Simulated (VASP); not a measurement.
# ZnO in VASP: a series of runs

The runs below take ZnO through single point, with revPBE.

Program: VASP 6.6.1. These are calculated values, not measurements. Logs are shortened: lines on timing, memory, paths and dates and some standing lists are left out, and cuts for length are marked.

**1. The cell of the first run**

The cell holds layers a few Å apart, 4 atoms: a = 3.249 Å, b = 3.249 Å, c = 6.206 Å, α = 90.00°, β = 90.00°, γ = 120.00°.

**2. Single point, revPBE**

Input file INCAR:

```
  PREC = Accurate
  ENCUT = 520
  EDIFF = 1E-6
  ISMEAR = 0
  SIGMA = 0.02
  LREAL = F
  LASPH = T
  NELM = 120
  ALGO = Normal
  ISIF = 2
  LWAVE = F
  LCHARG = T
  GGA = RE
  LELF = T
  LVHAR = T
  NBANDS = 26
  GGA_COMPAT = F
  NELMDL = -8
```

Input file KPOINTS:

```
regular mesh
0
Gamma
  5 5 3
```

Input file POSCAR:

```
ZnO
1.0
    3.2493080000      0.0000000000      0.0000000000
   -1.6246540000      2.8139830000      0.0000000000
    0.0000000000      0.0000000000      6.2057090000
Zn O
2 2
Direct
    0.3333333333      0.6666666667      0.4194290290
    0.6666666667      0.3333333333      0.0000000000
    0.6666666667      0.3333333333      0.3179355925
    0.3333333333      0.6666666667      0.7373646215
```

Potentials or basis: VASP PAW PBE potentials, release 64 (Zn, O).

The run is started by

```
$ cat potpaw_PBE.64/Zn/POTCAR potpaw_PBE.64/O/POTCAR > POTCAR
$ mpirun -np 1 vasp_std > vasp.out
```

OUTCAR:

```text
PREC = Accurate
   ENCUT = 520
   EDIFF = 1E-6
   ISMEAR = 0
   LREAL = F
   LASPH = T
   NELM = 120
   ISIF = 2
   GGA = RE
   NELMDL = -8

 ion  position               nearest neighbor table
   1  0.333  0.667  0.419-   4 1.97   3 1.98   3 1.98   3 1.98
   2  0.667  0.333  0.000-   3 1.97   4 2.49   4 2.49   4 2.49
   3  0.667  0.333  0.318-   2 1.97   1 1.98   1 1.98   1 1.98
   4  0.333  0.667  0.737-   1 1.97   2 2.49   2 2.49   2 2.49

  LATTYP: Found a hexagonal cell.
 ALAT       =     3.2493080000
 C/A-ratio  =     1.9098555754

  Lattice vectors:

 A1 = (   3.2493080000,   0.0000000000,   0.0000000000)
 A2 = (  -1.6246540000,   2.8139830000,   0.0000000000)
 A3 = (   0.0000000000,   0.0000000000,   6.2057090000)

Analysis of symmetry for initial positions (statically):
=====================================================================
 Subroutine PRICEL returns:
 Original cell was already a primitive cell.

 Routine SETGRP: Setting up the symmetry group for a
 hexagonal supercell.

 Subroutine GETGRP returns: Found  6 space group operations
 (whereof  6 operations were pure point group operations)
 out of a pool of 24 trial point group operations.

The static configuration has the point symmetry C_3v.

Analysis of symmetry for dynamics (positions and initial velocities):
=====================================================================
 Subroutine PRICEL returns:
 Original cell was already a primitive cell.

 Routine SETGRP: Setting up the symmetry group for a
 hexagonal supercell.

 Subroutine GETGRP returns: Found  6 space group operations
 (whereof  6 operations were pure point group operations)
 out of a pool of 24 trial point group operations.

The dynamic configuration has the point symmetry C_3v.

 Subroutine INISYM returns: Found  6 space group operations
 (whereof  6 operations are pure point group operations),
 and found     1 'primitive' translations

----------------------------------------------------------------------------------------

                                     Primitive cell

  volume of cell :      56.7419

  direct lattice vectors                    reciprocal lattice vectors
     3.249308000  0.000000000  0.000000000     0.307757836  0.177684087  0.000000000
[... 72 lines left out ...]
   LNONCOLLINEAR =      F non collinear calculations
   LSORBIT =      F    spin-orbit coupling
   LASPH  =      T    aspherical Exc in radial PAW
   ENCUT  =  520.0 eV  38.22 Ry    6.18 a.u.   6.04  6.04 11.54*2*pi/ulx,y,z
   NELM   =    120;   NELMIN=  2; NELMDL= -8     # of ELM steps
   EDIFF  = 0.1E-05   stopping-criterion for ELM
   LREAL  =      F    real-space projection
   EDIFFG = 0.1E-04   stopping-criterion for IOM
   NSW    =      0    number of steps for IOM
   IBRION =     -1    ionic relax: 0-MD 1-quasi-New 2-CG
   NFREE  =      0    steps in history (QN), initial steepest desc. (CG)
   ISIF   =      2    stress and relaxation
   ISYM   =      2    0-nonsym 1-usesym 2-fastsym
   POTIM  = 0.5000    time-step for ionic-motion
   TEBEG  =    0.0;   TEEND  =   0.0 temperature during run
   PSTRESS=    0.0 pullay stress
   NELECT =      36.0000    total number of electrons
   NUPDOWN=      -1.0000    fix difference up-down
   EMIN   =  10.00;   EMAX   =-10.00  energy-range for DOS
   EFERMI =   0.00;   METHOD = LEGACY
   ISMEAR =     0;   SIGMA  =   0.02  broadening in eV -4-tet -1-fermi 0-gaus
   EFERMI_NEDOS =   21; number of points for ismear=-14 and -15
   IALGO  =     38    algorithm
   IMIX   =      4    mixing-type and parameters
     AMIX     =   0.40;   BMIX     =  1.00
     AMIX_MAG =   1.60;   BMIX_MAG =  1.00
  volume/ion in A,a.u.               =      14.19        95.73
  Fermi-wavevector in a.u.,A,eV,Ry     =   1.406720  2.658316 26.924051  1.978862
  Thomas-Fermi vector in A             =   2.529052
   LORBIT       =      0    0 simple, 1 ext, 2 COOP (PROOUT), +10 PAW based schemes
   GGA     = RE    functional components
   LHFCALC =     F    Hartree Fock is set to
   AEXX    =    0.0000 exact exchange contribution
   IVDW    =     0    specifies the selected vdW correction
   LEPSILON=     F    determine dielectric tensor
   LRPA    =     F    only Hartree local field effects (RPA)
 non-spin polarized calculation
 Gauss-broadening in eV      SIGMA  =   0.02
  energy-cutoff  :      520.00
  volume of cell :       56.74
 maximum number of plane-waves:      1554
   NGX = 13   NGY = 13   NGZ = 23

 number of electron      36.0000034 magnetization

 Free energy of the ion-electron system (eV)
  ---------------------------------------------------
  ext. energy  EPLUGINS =         0.00000000
  ---------------------------------------------------
  free energy    TOTEN  =       -14.30577450 eV

  energy without entropy =      -14.30533026  energy(sigma->0) =      -14.30555238

 E-fermi :   1.0127     XC(G=0):  -9.9251

 val. band max:        1.0092470834   @ k =   0.0000   0.0000   0.0000
 cond. band min:       1.3220540019   @ k =   0.0000   0.0000   0.3333
 fundamental gap:      0.3128069185
 Fermi energy:         1.0127346084

 k-point     1 :       0.0000    0.0000    0.0000
  band No.  band energies     occupation
      1     -18.3978      2.00000
      2     -15.2471      2.00000
      3      -6.2487      2.00000
      4      -5.9229      2.00000
      5      -5.9229      2.00000
      6      -5.6132      2.00000
[... 337 lines left out ...]
     25      12.4226      0.00000
     26      13.0216      0.00000

------------------------ aborting loop because EDIFF is reached ----------------------------------------

  FORCE on cell =-STRESS in cart. coord.  units (eV):
  Direction    XX          YY          ZZ          XY          YZ          ZX
  --------------------------------------------------------------------------------------
  -------------------------------------------------------------------------------------
  Total        0.7135561      0.7135560     -7.7328125      0.0000000      0.0000000     -0.0000000
  in kB       20.1481393     20.1481354   -218.3455319      0.0000000      0.0000000     -0.0000000
  external PRESSURE =     -59.3497524 kB  Pullay stress =       0.0000000 kB

 VOLUME and BASIS-vectors are now :
 -----------------------------------------------------------------------------
  energy-cutoff  :      520.00
  volume of cell :       56.74
      direct lattice vectors                 reciprocal lattice vectors
     3.249308000  0.000000000  0.000000000     0.307757836  0.177684087  0.000000000
    -1.624654000  2.813983000  0.000000000     0.000000000  0.355368174  0.000000000
     0.000000000  0.000000000  6.205709000     0.000000000  0.000000000  0.161141942

 POSITION                                       TOTAL-FORCE (eV/Angst)
 -----------------------------------------------------------------------------------
     -0.00000      1.87599      2.60285         0.000000      0.000000      1.863051
      1.62465      0.93799      0.00000        -0.000000     -0.000000     -3.441268
      1.62465      0.93799      1.97302        -0.000000      0.000000     -1.476285
     -0.00000      1.87599      4.57587        -0.000000     -0.000000      3.054502
 -----------------------------------------------------------------------------------
    total drift:                                0.000001     -0.000000      0.003451

  FREE ENERGIE OF THE ION-ELECTRON SYSTEM (eV)
  ---------------------------------------------------
  free  energy   TOTEN  =       -14.3057745015 eV

  energy  without entropy=      -14.3053302587  energy(sigma->0) =      -14.30555238
```

It took 11 s on 1 thread of Intel Xeon 6975P-C (Granite Rapids), shared host; peak memory 0.16 GiB.

Results:

```yaml
Free_energy: -14.3058 eV
Largest_force: 3.441 eV/Å
Band_gap_on_the_k_mesh: zero (filled and empty bands touch)
```

Forces on the atoms (eV/Å):
```
Zn   0.000  0.000  1.863
Zn   0.000  0.000 -3.441
O    0.000  0.000 -1.476
O    0.000  0.000  3.055
```

Caveat: the k points lie up to 0.45 Å⁻¹ apart; the PAW data sets were made with another functional, which shifts forces and pressure a little.

**3. Single point, revPBE**

This run uses another cell than the first one, of 16.47 Å³/atom.

Input file INCAR:

```
SYSTEM = ZnO
PREC     = Accurate       ! precision mode
ENCUT    = 520            ! plane-wave cutoff, eV
EDIFF    = 1E-6           ! SCF threshold, eV
ISMEAR   = 0              ! smearing method
SIGMA    = 0.02           ! smearing width, eV
LREAL    = .FALSE.        ! projectors in reciprocal space
LASPH    = .TRUE.         ! aspherical terms in the spheres
NELM     = 120            ! most SCF steps
ALGO     = Normal         ! electronic algorithm
ISIF     = 2              ! what is computed and relaxed
LWAVE    = .FALSE.        ! write WAVECAR
LCHARG   = .FALSE.        ! write CHGCAR
GGA      = RE             ! functional
NBANDS   = 26             ! bands
GGA_COMPAT= .FALSE.      
NELMDL   = -8
```

Input file KPOINTS:

```
Automatic mesh
0
G
  5 5 3
  0 0 0
```

Input file POSCAR:

```
ZnO
1.0
    3.2493080000      0.0000000000      0.0000000000
   -1.6246540000      2.8139830000      0.0000000000
    0.0000000000      0.0000000000      7.2057090000
Zn O
2 2
Direct
    0.3333333333      0.6666666667      0.3612211512
    0.6666666667      0.3333333333      0.0000000000
    0.6666666667      0.3333333333      0.2738128570
    0.3333333333      0.6666666667      0.6350340082
```

Potentials or basis: VASP PAW PBE potentials, release 64 (Zn, O).

The run is started by

```
$ cat potpaw_PBE.64/Zn/POTCAR potpaw_PBE.64/O/POTCAR > POTCAR
$ mpirun -np 1 vasp_std > vasp.out
```

OUTCAR:

```text
SYSTEM = ZnO
   PREC = Accurate
   ENCUT = 520
   EDIFF = 1E-6
   ISMEAR = 0
   LREAL = .FALSE.
   LASPH = .TRUE.
   NELM = 120
   ISIF = 2
   GGA = RE
   NELMDL = -8

 ion  position               nearest neighbor table
   1  0.333  0.667  0.361-   4 1.97   3 1.98   3 1.98   3 1.98
   2  0.667  0.333  0.000-   3 1.97
   3  0.667  0.333  0.274-   2 1.97   1 1.98   1 1.98   1 1.98
   4  0.333  0.667  0.635-   1 1.97

  LATTYP: Found a hexagonal cell.
 ALAT       =     3.2493080000
 C/A-ratio  =     2.2176134118

  Lattice vectors:

 A1 = (   3.2493080000,   0.0000000000,   0.0000000000)
 A2 = (  -1.6246540000,   2.8139830000,   0.0000000000)
 A3 = (   0.0000000000,   0.0000000000,   7.2057090000)

Analysis of symmetry for initial positions (statically):
=====================================================================
 Subroutine PRICEL returns:
 Original cell was already a primitive cell.

 Routine SETGRP: Setting up the symmetry group for a
 hexagonal supercell.

 Subroutine GETGRP returns: Found  6 space group operations
 (whereof  6 operations were pure point group operations)
 out of a pool of 24 trial point group operations.

The static configuration has the point symmetry C_3v.

Analysis of symmetry for dynamics (positions and initial velocities):
=====================================================================
 Subroutine PRICEL returns:
 Original cell was already a primitive cell.

 Routine SETGRP: Setting up the symmetry group for a
 hexagonal supercell.

 Subroutine GETGRP returns: Found  6 space group operations
 (whereof  6 operations were pure point group operations)
 out of a pool of 24 trial point group operations.

The dynamic configuration has the point symmetry C_3v.

 Subroutine INISYM returns: Found  6 space group operations
 (whereof  6 operations are pure point group operations),
 and found     1 'primitive' translations

----------------------------------------------------------------------------------------

                                     Primitive cell

  volume of cell :      65.8854

  direct lattice vectors                    reciprocal lattice vectors
     3.249308000  0.000000000  0.000000000     0.307757836  0.177684087  0.000000000
    -1.624654000  2.813983000  0.000000000     0.000000000  0.355368174  0.000000000
     0.000000000  0.000000000  7.205709000     0.000000000  0.000000000  0.138778849

  length of vectors
     3.249308000  3.249307764  7.205709000     0.355368148  0.355368174  0.138778849

  position of ions in fractional coordinates (direct lattice)
     0.333333333  0.666666667  0.361221151
     0.666666667  0.333333333  0.000000000
     0.666666667  0.333333333  0.273812857
     0.333333333  0.666666667  0.635034008

  ion indices of the primitive-cell ions
   primitive index   ion index
                 1           1
                 2           2
                 3           3
                 4           4

----------------------------------------------------------------------------------------

 KPOINTS: Automatic mesh

Automatic generation of k-mesh.
 Grid dimensions read from file:
 generate k-points for:    5    5    3

 Generating k-lattice:

  Cartesian coordinates                     Fractional coordinates (reciprocal lattice)
     0.061551567  0.035536817  0.000000000     0.200000000  0.000000000  0.000000000
     0.000000000  0.071073635  0.000000000     0.000000000  0.200000000  0.000000000
     0.000000000  0.000000000  0.046259616     0.000000000  0.000000000  0.333333333

  Length of vectors
     0.071073630  0.071073635  0.046259616

  Shift w.r.t. Gamma in fractional coordinates (k-lattice)
     0.000000000  0.000000000  0.000000000

 Subroutine IBZKPT returns following result:
 ===========================================

 Found     12 irreducible k-points:

 Following reciprocal coordinates:
            Coordinates               Weight
  0.000000  0.000000  0.000000      1.000000
  0.200000 -0.000000  0.000000      6.000000
  0.400000 -0.000000  0.000000      6.000000
  0.200000  0.200000  0.000000      6.000000
  0.400000  0.200000  0.000000      6.000000
  0.000000  0.000000  0.333333      2.000000
  0.200000 -0.000000  0.333333      6.000000
  0.000000  0.200000  0.333333      6.000000
  0.400000 -0.000000  0.333333      6.000000
  0.000000  0.400000  0.333333      6.000000
  0.200000  0.200000  0.333333     12.000000
  0.400000  0.200000  0.333333     12.000000
   k-points           NKPTS =     12   k-points in BZ     NKDIM =     12   number of bands    NBANDS=     26
   number of dos      NEDOS =    301   number of ions     NIONS =      4
   total plane-waves  NPLWV =  31104
   dimension x,y,z NGX =    24 NGY =   24 NGZ =   54
   dimension x,y,z NGXF=    48 NGYF=   48 NGZF=  108
   ions per type =               2   2
   NGX,Y,Z   is equivalent  to a cutoff of  12.28, 12.28, 12.46 a.u.
   NGXF,Y,Z  is equivalent  to a cutoff of  24.56, 24.56, 24.92 a.u.
 SYSTEM =  ZnO
   PREC   = accura    normal or accurate (medium, high low for compatibility)
   ISTART =      0    job   : 0-new  1-cont  2-samecut
   ICHARG =      2    charge: 1-file 2-atom 10-const
   ISPIN  =      1    spin polarized calculation?
   LNONCOLLINEAR =      F non collinear calculations
   LSORBIT =      F    spin-orbit coupling
   LASPH  =      T    aspherical Exc in radial PAW
   ENCUT  =  520.0 eV  38.22 Ry    6.18 a.u.   6.04  6.04 13.40*2*pi/ulx,y,z
   NELM   =    120;   NELMIN=  2; NELMDL= -8     # of ELM steps
   EDIFF  = 0.1E-05   stopping-criterion for ELM
   LREAL  =      F    real-space projection
   EDIFFG = 0.1E-04   stopping-criterion for IOM
   NSW    =      0    number of steps for IOM
   IBRION =     -1    ionic relax: 0-MD 1-quasi-New 2-CG
   NFREE  =      0    steps in history (QN), initial steepest desc. (CG)
   ISIF   =      2    stress and relaxation
   ISYM   =      2    0-nonsym 1-usesym 2-fastsym
   POTIM  = 0.5000    time-step for ionic-motion
   TEBEG  =    0.0;   TEEND  =   0.0 temperature during run
   PSTRESS=    0.0 pullay stress
   NELECT =      36.0000    total number of electrons
   NUPDOWN=      -1.0000    fix difference up-down
   EMIN   =  10.00;   EMAX   =-10.00  energy-range for DOS
   EFERMI =   0.00;   METHOD = LEGACY
   ISMEAR =     0;   SIGMA  =   0.02  broadening in eV -4-tet -1-fermi 0-gaus
   EFERMI_NEDOS =   21; number of points for ismear=-14 and -15
   IALGO  =     38    algorithm
   IMIX   =      4    mixing-type and parameters
     AMIX     =   0.40;   BMIX     =  1.00
     AMIX_MAG =   1.60;   BMIX_MAG =  1.00
  volume/ion in A,a.u.               =      16.47       111.15
  Fermi-wavevector in a.u.,A,eV,Ry     =   1.338380  2.529171 24.371571  1.791260
  Thomas-Fermi vector in A             =   2.466855
   LORBIT       =      0    0 simple, 1 ext, 2 COOP (PROOUT), +10 PAW based schemes
   GGA     = RE    functional components
   LHFCALC =     F    Hartree Fock is set to
   AEXX    =    0.0000 exact exchange contribution
   IVDW    =     0    specifies the selected vdW correction
   LEPSILON=     F    determine dielectric tensor
   LRPA    =     F    only Hartree local field effects (RPA)
 non-spin polarized calculation
 Gauss-broadening in eV      SIGMA  =   0.02
  energy-cutoff  :      520.00
  volume of cell :       65.89
 maximum number of plane-waves:      1789
   NGX = 13   NGY = 13   NGZ = 27

 number of electron      36.0000058 magnetization

 Free energy of the ion-electron system (eV)
  ---------------------------------------------------
  ext. energy  EPLUGINS =         0.00000000
  ---------------------------------------------------
  free energy    TOTEN  =       -11.76305756 eV

  energy without entropy =      -11.75996275  energy(sigma->0) =      -11.76151015

 E-fermi :  -0.2128     XC(G=0):  -9.1947

 val. band max:       -0.2197679914   @ k =   0.4000  -0.0000   0.0000
 cond. band min:      -0.1950977668   @ k =   0.2000   0.2000   0.3333
 fundamental gap:      0.0246702246
 Fermi energy:        -0.2127577724

 k-point     1 :       0.0000    0.0000    0.0000
  band No.  band energies     occupation
      1     -19.0770      2.00000
      2     -16.1125      2.00000
      3      -7.2943      2.00000
      4      -6.9772      2.00000
      5      -6.9772      2.00000
      6      -6.9101      2.00000
[... 337 lines left out ...]
     25      10.1351      0.00000
     26      11.2315      0.00000

------------------------ aborting loop because EDIFF is reached ----------------------------------------

  FORCE on cell =-STRESS in cart. coord.  units (eV):
  Direction    XX          YY          ZZ          XY          YZ          ZX
  --------------------------------------------------------------------------------------
  -------------------------------------------------------------------------------------
  Total        0.4267453      0.4267452     -3.4152251      0.0000000     -0.0000000      0.0000000
  in kB       10.3774401     10.3774380    -83.0502319      0.0000000     -0.0000000      0.0000000
  external PRESSURE =     -20.7651179 kB  Pullay stress =       0.0000000 kB

 VOLUME and BASIS-vectors are now :
 -----------------------------------------------------------------------------
  energy-cutoff  :      520.00
  volume of cell :       65.89
      direct lattice vectors                 reciprocal lattice vectors
     3.249308000  0.000000000  0.000000000     0.307757836  0.177684087  0.000000000
    -1.624654000  2.813983000  0.000000000     0.000000000  0.355368174  0.000000000
     0.000000000  0.000000000  7.205709000     0.000000000  0.000000000  0.138778849

 POSITION                                       TOTAL-FORCE (eV/Angst)
 -----------------------------------------------------------------------------------
     -0.00000      1.87599      2.60285         0.000000      0.000000      1.853696
      1.62465      0.93799      0.00000        -0.000000      0.000000     -1.169732
      1.62465      0.93799      1.97302        -0.000000     -0.000000     -0.949690
     -0.00000      1.87599      4.57587        -0.000000      0.000000      0.265726
 -----------------------------------------------------------------------------------
    total drift:                                0.000001      0.000002     -0.001556

  FREE ENERGIE OF THE ION-ELECTRON SYSTEM (eV)
  ---------------------------------------------------
  free  energy   TOTEN  =       -11.7630575557 eV

  energy  without entropy=      -11.7599627467  energy(sigma->0) =      -11.76151015
```

It took 14 s on 1 thread of Intel Xeon 6975P-C (Granite Rapids), shared host; peak memory 0.17 GiB.

Results:

| Quantity | Value |
| --- | --- |
| Free energy | -11.7631 eV |
| Largest force | 1.854 eV/Å |
| Band gap on the k mesh | zero (bands 18 and 19 overlap by 0.23 eV) |

Forces in eV/Å, atoms in the order of the input:
```
Zn   0.000  0.000  1.854
Zn   0.000  0.000 -1.170
O    0.000  0.000 -0.950
O    0.000  0.000  0.266
```

Levels at points of the mesh, in eV from the Fermi level:
| k point | band 15 | band 16 | band 17 | band 18 | band 19 | band 20 | band 21 | band 22 |
| --- | --- | --- | --- | --- | --- | --- | --- | --- |
| (0.00, 0.00, 0.00) | -1.43 | -1.43 | -1.34 | 0.22 | 0.22 | 2.96 | 5.80 | 9.90 |

Caveat: the k points lie up to 0.45 Å⁻¹ apart; the PAW data sets were made with another functional, which shifts forces and pressure a little.
